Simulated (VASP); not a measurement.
## HgTe: single point with PBEsol

The system is HgTe.

```xyz
2
Lattice="0.0000 3.2235 3.2235 3.2235 0.0000 3.2235 3.2235 3.2235 0.0000" Properties=species:S:1:pos:R:3 pbc="T T T"
Hg   -0.0433   -0.0433   -0.0433
Te    4.8353    4.8353    4.8353
```

This cell differs from its parent crystal: all Hg atoms moved +0.075 Å, as atom 1 towards its neighbour atom 2 (Te) at 2.792 Å.

```yaml
Program: VASP 6.6.1
Task: single point
Functional: PBEsol
Potentials_or_basis: VASP PAW PBE potentials, release 64 (Hg, Te)
Cutoff: 520 eV
k_mesh: 14 × 14 × 14
Occupations: gaussian, width 0.15 eV
Spin: no spin polarisation
Dipole_correction: no
Further_INCAR_settings: ALGO = Normal; EDIFF = 1e-06; NBANDS = 16
```

```
Pressure               : 1.5 GPa
Largest force          : 0.358 eV/Å
Band gap on the k mesh : zero (filled and empty bands touch)
```

Forces in eV/Å, atoms in the order of the input:
```
Hg   0.207  0.207  0.207
Te  -0.207 -0.207 -0.207
```

Stress tensor (GPa, compression positive):
```
1.54 0.72 0.72
0.72 1.54 0.72
0.72 0.72 1.54
```

Levels at points of the mesh, in eV from the Fermi level:
| k point | band 6 | band 7 | band 8 | band 9 | band 10 | band 11 | band 12 | band 13 |
| --- | --- | --- | --- | --- | --- | --- | --- | --- |
| (0.00, 0.00, 0.00) | -6.99 | -0.93 | -0.18 | -0.12 | -0.12 | 4.00 | 4.00 | 4.11 |
| (0.50, 0.00, 0.00) | -6.66 | -5.67 | -1.23 | -1.03 | 0.45 | 4.64 | 4.99 | 6.55 |
| (0.50, 0.50, 0.50) | -6.76 | -5.89 | -1.21 | -1.21 | 0.65 | 4.89 | 4.89 | 6.67 |
| (0.50, 0.50, 0.00) | -6.54 | -5.65 | -2.47 | -2.46 | 1.69 | 2.23 | 7.99 | 8.65 |

Wall time 2.9 min on 1 thread of AMD EPYC 9R45 96-Core Processor (Zen 5), on a shared host, peak memory 0.42 GiB.

Caveat: the cell differs from its parent crystal (all Hg atoms moved +0.075 Å, as atom 1 towards its neighbour atom 2 (Te) at 2.792 Å); semilocal functionals underestimate gaps, and a narrow one can read as zero; the PAW data sets were made with another functional, which shifts forces and pressure a little; spin-orbit coupling is left out, which moves the levels of the heavy elements.
